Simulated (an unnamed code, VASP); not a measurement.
**Ti2O in VASP and in the unnamed code**

```
CELL_PARAMETERS angstrom
-2.95295 0.00000 0.00000
-1.47648 -2.55733 0.00000
0.00000 0.00000 14.42120
ATOMIC_POSITIONS crystal
Ti 0.66667 0.66667 0.90489
Ti 0.66667 0.66667 0.24979
Ti 0.66667 0.66667 0.57734
Ti 0.33333 0.33333 0.07770
Ti 0.33333 0.33333 0.40526
Ti 0.33333 0.33333 0.73281
O 0.00000 0.00000 0.81885
O 0.00000 0.00000 0.16374
O 0.00000 0.00000 0.49130
```

Alike in both runs: task single point; functional PBEsol; k mesh 18 × 18 × 4; occupations gaussian, width 0.15 eV; no spin polarisation.

|  | VASP | unnamed code |
| --- | --- | --- |
| version | VASP 6.6.1 | unnamed code |
| potentials or method | VASP PAW PBE potentials, release 64 (Ti_sv, O) | scalar-relativistic, plane waves, PAW |
| plane-wave cutoff (eV) | 520 | 420 |
| valence electrons in the cell | 90 | 90 |

|  | VASP | unnamed code | unnamed code less VASP |
| --- | --- | --- | --- |
| gap on the k mesh at the Fermi level (eV) | none | none | - |
| pressure (GPa) | -1.9 | -2.3 | -0.35 |
| traceless stress, the component that is largest in VASP (GPa) | -3.29 | -3.27 | +0.011 |
| rms of the force components (eV/Å) | 0.293 | 0.283 | -0.0094 |

VASP's potentials were made for PBE, not for PBEsol. Atom by atom the forces differ by 0.022 eV/Å (rms over components). A gap of «none» marks a metal or a gap that the smearing closes. With one functional, cell and mesh, what is left measures potentials, basis and numerics.

Time and hardware:

|  | VASP | unnamed code |
| --- | --- | --- |
| wall time | not given | 24 s |
| run on | 1 core | 2 threads |
| processor | Intel Xeon 6975P-C (Granite Rapids) | Arm Neoverse V1 |
| launch command | `mpirun -np 1 vasp_std > vasp.out` | `dft run input.yaml --threads 2 --pin off --max-ram 5120MiB --backend cpu --events-out ev --progress --plain --runs-dir out` |

Each run was timed once on a host shared with other jobs, which can slow it. A run may also have computed things that aren't shown. The unnamed code was a development build. These times show the scale of the cost.
